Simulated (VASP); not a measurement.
CmTe, 4 atoms in the cell. Symmetry: Cmcm, No. 63, orthorhombic system. The conventional cell has a = 3.953 Å, b = 11.558 Å, c = 4.960 Å, α = 90.00°, β = 90.00°, γ = 90.00°. Cm (site symmetry m2m) has 7 Te at 3.11 to 3.32 Å and 4 Cm at 3.65 to 3.95 Å within 4.1 Å. Within 4.1 Å of Te (site symmetry m2m) lie 7 Cm at 3.11 to 3.32 Å and 4 Te at 3.63 to 3.95 Å. 

* Program: VASP 6.6.1
* Task: single point
* Functional: PBEsol
* Potentials or basis: VASP PAW PBE potentials, release 64 (Cm, Te)
* Cutoff: 500 eV
* k mesh: 4 × 4 × 4
* Occupations: gaussian, width 0.05 eV
* Spin: collinear spin
* Starting moments: [7.34, 7.34, 0.0, 0.0] μB
* Dipole correction: no
* Further INCAR settings: ALGO = Normal; EDIFF = 1e-06; NBANDS = 36

Potentials or basis: VASP PAW PBE potentials, release 64 (Cm, Te).

Launch:

```sh
$ cat potpaw_PBE.64/Cm/POTCAR potpaw_PBE.64/Te/POTCAR > POTCAR
$ mpirun -np 1 vasp_std > vasp.out
```

Hardware: 1 thread of AMD EPYC 7R13, with other jobs on the host.

Q: Estimate the wall time of this run.

A: Wall time 28 min on 1 thread of AMD EPYC 7R13, with other jobs on the host, peak memory 0.45 GiB. Counts: scf iterations 56, k points 21.
